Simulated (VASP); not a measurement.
Si2As:

```
Si As
1.0
     3.58640    0.00000    0.00000
     0.00000    5.81460    0.00000
     0.00000    0.00000    5.06353
Si As
4 2
Direct
  0.00000 0.80900 0.36100
  0.00000 0.19100 0.36100
  0.50000 0.30900 0.63900
  0.50000 0.69100 0.63900
  0.00000 0.00000 0.84920
  0.50000 0.50000 0.15080
```

| Property | Result |
| --- | --- |
| Program | VASP 6.6.1 |
| Task | relaxation of cell and atoms |
| Functional | PBE |
| Potentials or basis | VASP PAW PBE potentials, release 64 (Si, As) |
| Cutoff | 600 eV |
| k mesh | 6 × 4 × 4 |
| Occupations | gaussian, width 0.1 eV |
| Spin | no spin polarisation |

At the start: pressure 8.1 GPa; volume 17.60 Å³/atom.

Q: Where does the relaxation end?

A: Over 58 steps the energy falls by 196.7 meV/atom and the volume is 21.64 Å³/atom (+23.0 %); space group Pmmn (No. 59, to 0.1 Å) before and after.

The path:
```csv
step,energy change (eV),largest force (eV/Å),pressure (GPa),volume (Å³)
1,0.0000,1.7623,8.07,105.59
3,-0.4787,0.3952,-1.31,115.06
5,-0.5351,0.4125,-0.73,113.21
7,-0.3741,0.5344,10.05,98.93
9,-0.7048,0.2660,1.74,107.48
11,-0.7295,0.1452,0.68,108.58
13,-0.7501,0.1383,-0.78,111.02
15,-0.7581,0.1434,-1.16,111.97
17,-0.7820,0.2576,-0.15,112.29
19,-0.7889,0.2291,-0.10,112.11
21,-0.8164,0.2129,1.67,110.73
23,-0.8314,0.2586,1.40,111.51
25,-0.8557,0.3057,0.52,113.59
27,-0.8944,0.1394,-0.64,115.99
29,-0.9111,0.1947,0.36,115.40
31,-0.9114,0.5184,3.09,115.04
33,-0.9386,0.2204,1.53,115.47
35,-0.9669,0.4446,1.03,117.63
37,-0.9882,0.8264,0.43,121.14
39,-1.0234,0.9297,-1.00,126.54
41,-1.1154,0.3001,-0.83,126.68
43,-1.1286,0.2647,-0.63,126.74
45,-1.1487,0.1405,0.92,125.18
47,-1.1617,0.1601,0.15,127.34
49,-1.1686,0.1538,-0.54,129.11
51,-1.1733,0.1026,0.15,128.54
53,-1.1759,0.0399,0.21,128.77
55,-1.1776,0.0387,-0.28,129.87
57,-1.1793,0.0539,-0.15,130.06
58,-1.1800,0.0390,-0.01,129.84
```

Final structure:
```yaml
crystal:
  lattice:
    - [3.77712, 0.00000, 0.00000]
    - [0.00000, 7.12459, 0.00000]
    - [0.00000, 0.00000, 4.82485]
  atoms:
    - { symbol: Si, position: [0.00000, 0.83219, 0.42420] }
    - { symbol: Si, position: [0.00000, 0.16781, 0.42420] }
    - { symbol: Si, position: [0.50000, 0.33219, 0.57580] }
    - { symbol: Si, position: [0.50000, 0.66781, 0.57580] }
    - { symbol: As, position: [0.00000, 0.00000, 0.99115] }
    - { symbol: As, position: [0.50000, 0.50000, 0.00885] }
```

Caveat: the volume moved by over 15 % at a fixed basis, so the end points are rough.

Run time: the PBE cell relaxation behind this (6 atoms in its input) took 29 min on one MPI rank of Intel Xeon Platinum 8375C (Ice Lake). The command was `mpirun -np 1 vasp_std > vasp.out`. The host was shared, so the time is rough.
